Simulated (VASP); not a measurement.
A run of VASP 6.6.1 is set up as follows.

File POSCAR:

```
CuO
1.0
    3.1795331000      0.0000000000      0.0000000000
   -1.5897665500      2.7535564400      0.0000000000
    0.0000000000      0.0000000000      4.4314907300
Cu O
2 2
Direct
    0.0000000000      0.0000000000      0.0000000000
    0.0000000000      0.0000000000      0.5000000000
    0.3333333333      0.6666666667      0.2500000000
    0.6666666667      0.3333333333      0.7500000000
```

INCAR.step1

```
SYSTEM = CuO
PREC = Accurate
ENCUT = 900
ISMEAR = -1
SIGMA = 0.05
LREAL = .FALSE.
LASPH = .TRUE.
NELM = 200
LMAXMIX = 4
LDAU = .TRUE.
LDAUTYPE = 2
LDAUL = 2 -1
LDAUU = 4.5 0
LDAUJ = 0 0
NBANDS = 33
GGA = PE
ALGO = Normal
EDIFF = 1E-5
LWAVE = .TRUE.
LCHARG = .FALSE.
GGA_COMPAT = .FALSE.
```

INCAR.step2

```
SYSTEM = CuO
PREC = Accurate
ENCUT = 900
EDIFF = 1E-6
ISMEAR = -1
SIGMA = 0.05
LREAL = .FALSE.
LASPH = .TRUE.
NELM = 200
ALGO = Normal
ISIF = 2
LWAVE = .FALSE.
LCHARG = .TRUE.
LMAXMIX = 4
LDAU = .TRUE.
LDAUTYPE = 2
LDAUL = 2 -1
LDAUU = 4.5 0
LDAUJ = 0 0
LDAUPRINT = 1
METAGGA = R2SCAN
LMIXTAU = .TRUE.
LELF = .TRUE.
LVHAR = .TRUE.
NBANDS = 33
ISTART = 1
GGA_COMPAT = .FALSE.
```

File KPOINTS:

```
regular mesh
0
G
  10 10 6
  0 0 0
```

Potentials or basis: VASP PAW PBE potentials, release 64 (Cu_sv_GW, O).

Run with:

```bash
$ cat potpaw_PBE.64/Cu_sv_GW/POTCAR potpaw_PBE.64/O/POTCAR > POTCAR
$ cp INCAR.step1 INCAR
$ mpirun -np 1 vasp_std > vasp.out
$ cp INCAR.step2 INCAR
$ mpirun -np 1 vasp_std > vasp.out
```

Problem. Estimate the band gap on the k mesh.

Solution. Zero (bands 25 and 26 overlap by 1.16 eV).

Problem. What does it give for the pressure?

Solution. -4.1 GPa.

Stress tensor (GPa, compression positive):
```
-19.66   0.00   0.00
  0.00 -19.66   0.00
  0.00   0.00  26.96
```

Caveat: the stress differs along the axes, from -20 to 27 GPa; the PAW data sets were made with another functional, which shifts forces and pressure a little; U without spin polarisation on a metal has little footing.

Time and hardware: the r2SCAN+U single point behind this (4 atoms in its input) took 11 min (wall time) on one MPI rank of Intel Xeon Platinum 8259CL (Skylake/Cascade Lake). The host was shared, so the time is rough.
